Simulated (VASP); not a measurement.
# ZrC (Fm-3m) in VASP: a series of runs, part 2 of 2

VASP 6.6.1.

## Step 3: Single point, PBEsol (12.21 Å³/atom)

This run uses another cell than the first one, of 12.21 Å³/atom.

File INCAR:

```
SYSTEM = ZrC
PREC = Accurate
ENCUT = 600
EDIFF = 1E-6
ISMEAR = 0
SIGMA = 0.05
LREAL = .False.
LASPH = .True.
NELM = 120
ALGO = Normal
ISIF = 2
LWAVE = .False.
LCHARG = .False.
GGA = PS
NBANDS = 15
GGA_COMPAT = .False.
```

File KPOINTS:

```
regular mesh
0
Gamma
  8 8 8
  0 0 0
```

File POSCAR:

```
ZrC
1.0
    0.0000000000      2.3029280535      2.3029280535
    2.3029280535      0.0000000000      2.3029280535
    2.3029280535      2.3029280535      0.0000000000
Zr C
1 1
Direct
    0.5000000000      0.5000000000      0.5000000000
    0.0000000000      0.0000000000      0.0000000000
```

Potentials or basis: VASP PAW PBE potentials, release 64 (Zr_sv, C).

Run with:

```
> cat potpaw_PBE.64/Zr_sv/POTCAR potpaw_PBE.64/C/POTCAR > POTCAR
> mpirun -np 1 vasp_std > vasp.out
```

Run time: 15 s. Hardware: 1 thread of Intel Xeon 8481C, shared host; peak memory 0.16 GiB.

The run converged. Its results:

```
Free energy            : -20.5359 eV
Pressure               : 10.8 GPa
Band gap on the k mesh : zero (bands 8 and 9 overlap by 1.35 eV)
```

Levels at points of the mesh, in eV from the Fermi level:
| k point | band 6 | band 7 | band 8 | band 9 | band 10 | band 11 |
| --- | --- | --- | --- | --- | --- | --- |
| (0.00, 0.00, 0.00) | 1.04 | 1.04 | 1.04 | 1.14 | 1.14 | 1.14 |
| (0.50, 0.00, 0.00) | -5.51 | -3.08 | -3.08 | 4.90 | 4.90 | 5.80 |
| (0.50, 0.50, 0.00) | -1.95 | -1.87 | 0.21 | 0.21 | 4.87 | 6.20 |

Caveat: the cell stands under pressure; the PAW data sets were made with another functional, which shifts forces and pressure a little.

## Step 4: Single point, PBEsol

This run uses another cell than the first one, of 12.98 Å³/atom.

File INCAR:

```
SYSTEM = ZrC
ALGO = Normal ; EDIFF = 1E-6
ENCUT = 600 ; GGA = PS
GGA_COMPAT = .False. ; ISIF = 2
ISMEAR = 0 ; LASPH = .True.
LCHARG = .False. ; LREAL = .False.
LWAVE = .False. ; NBANDS = 15
NELM = 120 ; PREC = Accurate
SIGMA = 0.05
```

File KPOINTS:

```
k-points
0
Gamma
  8 8 8
  0 0 0
```

File POSCAR:

```
ZrC
1.0
    0.0000000000      2.3502127467      2.3502127467
    2.3502127467      0.0000000000      2.3502127467
    2.3502127467      2.3502127467      0.0000000000
Zr C
1 1
Direct
    0.5000000000      0.5000000000      0.5000000000
    0.0000000000      0.0000000000      0.0000000000
```

Run with:

```
> cat potpaw_PBE.64/Zr_sv/POTCAR potpaw_PBE.64/C/POTCAR > POTCAR
> mpirun -np 1 vasp_std > vasp.out
```

It took 12 s on 1 thread of Intel Xeon 8481C, shared host; peak memory 0.16 GiB.

The run converged. Its results:

```yaml
Free_energy: -20.5651 eV
Pressure: -4.3 GPa
Band_gap_on_the_k_mesh: zero (bands 8 and 9 overlap by 1.33 eV)
```

Levels at points of the mesh, in eV from the Fermi level:
```csv
k point,band 6,band 7,band 8,band 9,band 10,band 11
"(0.00, 0.00, 0.00)",1.02,1.02,1.02,1.12,1.12,1.12
"(0.50, 0.00, 0.00)",-5.27,-2.88,-2.88,4.56,4.56,5.40
"(0.50, 0.50, 0.00)",-2.00,-1.76,0.13,0.13,4.53,5.74
```

Caveat: the cell stands under tension; the PAW data sets were made with another functional, which shifts forces and pressure a little.

## Step 5: Single point, PBE

This run uses another cell than the first one, of 12.98 Å³/atom.

File INCAR:

```
PREC = Accurate
ENCUT = 600
EDIFF = 1E-6
ISMEAR = 0
SIGMA = 0.05
LREAL = F
LASPH = T
NELM = 120
ALGO = Normal
ISIF = 2
LWAVE = F
LCHARG = F
GGA = PE
NBANDS = 15
GGA_COMPAT = F
```

File KPOINTS:

```
Automatic mesh
0
Gamma
  8 8 8
```

POSCAR is that of step 4.

Run with:

```
> cat potpaw_PBE.64/Zr_sv/POTCAR potpaw_PBE.64/C/POTCAR > POTCAR
> mpirun -np 1 vasp_std > vasp.out
```

Run time: 22 s. Hardware: 1 thread of Intel Xeon 8481C, shared host; peak memory 0.16 GiB.

The run converged. Its results:

| Item | Value |
| --- | --- |
| Free energy | -19.4594 eV |
| Pressure | 1.4 GPa |
| Band gap on the k mesh | zero (bands 8 and 9 overlap by 1.31 eV) |

Levels at points of the mesh, in eV from the Fermi level:
| k point | band 4 | band 5 | band 6 | band 7 | band 8 | band 9 | band 10 | band 11 | band 12 | band 13 |
| --- | --- | --- | --- | --- | --- | --- | --- | --- | --- | --- |
| (0.00, 0.00, 0.00) | -25.76 | -11.25 | 0.99 | 0.99 | 0.99 | 1.15 | 1.15 | 1.15 | 2.87 | 2.87 |
| (0.50, 0.00, 0.00) | -25.84 | -8.18 | -5.24 | -2.88 | -2.88 | 4.56 | 4.56 | 5.39 | 6.58 | 10.19 |
| (0.50, 0.50, 0.00) | -26.04 | -10.09 | -2.00 | -1.70 | 0.12 | 0.12 | 4.51 | 5.72 | 5.72 | 8.04 |

## Step 6: Single point, revPBE (13.19 Å³/atom)

This run uses another cell than the first one, of 13.19 Å³/atom.

File INCAR:

```
ALGO = Normal
EDIFF = 1E-6
ENCUT = 600
GGA = RE
GGA_COMPAT = F
ISIF = 2
ISMEAR = 0
LASPH = T
LCHARG = F
LREAL = F
LWAVE = F
NBANDS = 15
NELM = 120
PREC = Accurate
SIGMA = 0.05
```

File KPOINTS:

```
k-points
0
Gamma
  8 8 8
```

File POSCAR:

```
ZrC
1.0
    0.0000000000      2.3629020831      2.3629020831
    2.3629020831      0.0000000000      2.3629020831
    2.3629020831      2.3629020831      0.0000000000
Zr C
1 1
Direct
    0.5000000000      0.5000000000      0.5000000000
    0.0000000000      0.0000000000      0.0000000000
```

Potentials or basis: VASP PAW PBE potentials, release 64 (Zr_sv, C).

Run with:

```
> cat potpaw_PBE.64/Zr_sv/POTCAR potpaw_PBE.64/C/POTCAR > POTCAR
> mpirun -np 1 vasp_std > vasp.out
```

OUTCAR:

```text
EDIFF = 1E-6
   ENCUT = 600
   GGA = RE
   ISIF = 2
   ISMEAR = 0
   LASPH = T
   LREAL = F
   NELM = 120
   PREC = Accurate

 ion  position               nearest neighbor table
   1  0.500  0.500  0.500-   2 2.36   2 2.36   2 2.36   2 2.36   2 2.36   2 2.36
   2  0.000  0.000  0.000-   1 2.36   1 2.36   1 2.36   1 2.36   1 2.36   1 2.36

  LATTYP: Found a face centered cubic cell.
 ALAT       =     4.7258041662

  Lattice vectors:

 A1 = (   0.0000000000,   2.3629020831,   2.3629020831)
 A2 = (   2.3629020831,   0.0000000000,   2.3629020831)
 A3 = (   2.3629020831,   2.3629020831,   0.0000000000)

Analysis of symmetry for initial positions (statically):
=====================================================================
 Subroutine PRICEL returns:
 Original cell was already a primitive cell.

 Routine SETGRP: Setting up the symmetry group for a
 face centered cubic supercell.

 Subroutine GETGRP returns: Found 48 space group operations
 (whereof 48 operations were pure point group operations)
 out of a pool of 48 trial point group operations.

The static configuration has the point symmetry O_h .

Analysis of symmetry for dynamics (positions and initial velocities):
[... 175 lines left out ...]
      8      10.4319      0.00000
      9      10.5971      0.00000
     10      10.5971      0.00000
     11      10.5971      0.00000
     12      12.2572      0.00000
     13      12.2572      0.00000
     14      16.6187      0.00000
[... 401 lines left out ...]
      2     -17.0950      2.00000
      3     -16.6984      2.00000
      4     -16.5613      2.00000
      5       0.5601      2.00000
      6       5.2874      2.00000
      7       6.9969      2.00000
      8       7.1322      2.00000
      9      12.8324      0.00000
     10      13.2534      0.00000
     11      14.6682      0.00000
     12      17.3490      0.00000
     13      18.1080      0.00000
     14      19.6193      0.00000
     15      22.9951      0.00000

 [... further k-points ...]

------------------------ aborting loop because EDIFF is reached ----------------------------------------

  FORCE on cell =-STRESS in cart. coord.  units (eV):
  Direction    XX          YY          ZZ          XY          YZ          ZX
  --------------------------------------------------------------------------------------
  -------------------------------------------------------------------------------------
  Total        0.0195543      0.0195543      0.0195543     -0.0000000      0.0000000      0.0000000
  in kB        1.1873664      1.1873664      1.1873664     -0.0000000      0.0000000      0.0000000
  external PRESSURE =       1.1873664 kB  Pullay stress =       0.0000000 kB

 VOLUME and BASIS-vectors are now :
 -----------------------------------------------------------------------------
  energy-cutoff  :      600.00
  volume of cell :       26.39
      direct lattice vectors                 reciprocal lattice vectors
     0.000000000  2.362902083  2.362902083    -0.211604198  0.211604198  0.211604198
     2.362902083  0.000000000  2.362902083     0.211604198 -0.211604198  0.211604198
     2.362902083  2.362902083  0.000000000     0.211604198  0.211604198 -0.211604198

 POSITION                                       TOTAL-FORCE (eV/Angst)
 -----------------------------------------------------------------------------------
      2.36290      2.36290      2.36290         0.000000      0.000000      0.000000
      0.00000      0.00000      0.00000         0.000000     -0.000000     -0.000000
 -----------------------------------------------------------------------------------
    total drift:                                0.000000      0.000000      0.000000

  FREE ENERGIE OF THE ION-ELECTRON SYSTEM (eV)
  ---------------------------------------------------
  free  energy   TOTEN  =       -18.7173008180 eV

  energy  without entropy=      -18.7166221275  energy(sigma->0) =      -18.71696147
```

It took 22 s on 1 thread of Intel Xeon 8481C, shared host; peak memory 0.16 GiB.

Results:

```
Free energy            : -18.7173 eV
Pressure               : 0.1 GPa
Band gap on the k mesh : zero (bands 8 and 9 overlap by 1.30 eV)
```

Levels at points of the mesh, in eV from the Fermi level:
| k point | band 6 | band 7 | band 8 | band 9 | band 10 | band 11 |
| --- | --- | --- | --- | --- | --- | --- |
| (0.00, 0.00, 0.00) | 0.98 | 0.98 | 0.98 | 1.14 | 1.14 | 1.14 |
| (0.50, 0.00, 0.00) | -5.18 | -2.83 | -2.83 | 4.47 | 4.47 | 5.29 |
| (0.50, 0.50, 0.00) | -2.05 | -1.65 | 0.09 | 0.09 | 4.40 | 5.60 |

Caveat: the PAW data sets were made with another functional, which shifts forces and pressure a little.

## Step 7: Overview

```csv
level,cell,gap on the mesh (eV),pressure (GPa)
PBEsol,"a = 3.301 Å, angles 60.0°, 2 atoms",none,0.3
PBEsol,"a = 3.257 Å, angles 60.0°, 2 atoms",none,10.8
PBEsol,"a = 3.324 Å, angles 60.0°, 2 atoms",none,-4.3
PBE,"a = 3.324 Å, angles 60.0°, 2 atoms",none,1.4
revPBE,"a = 3.342 Å, angles 60.0°, 2 atoms",none,0.1
```

Alike in all rows: task single point; potentials or basis VASP PAW PBE potentials, release 64 (Zr_sv, C); no spin polarisation; k mesh 8 × 8 × 8; cutoff (eV) 600; smearing gaussian 0.05 eV.

Caveats: the PAW data sets were made with another functional, which shifts forces and pressure a little (at least some runs); the cell stands under pressure (at least some runs); the cell stands under tension (at least some runs).

Total energies depend on the potentials used, so only differences within one code and one set of settings carry meaning.
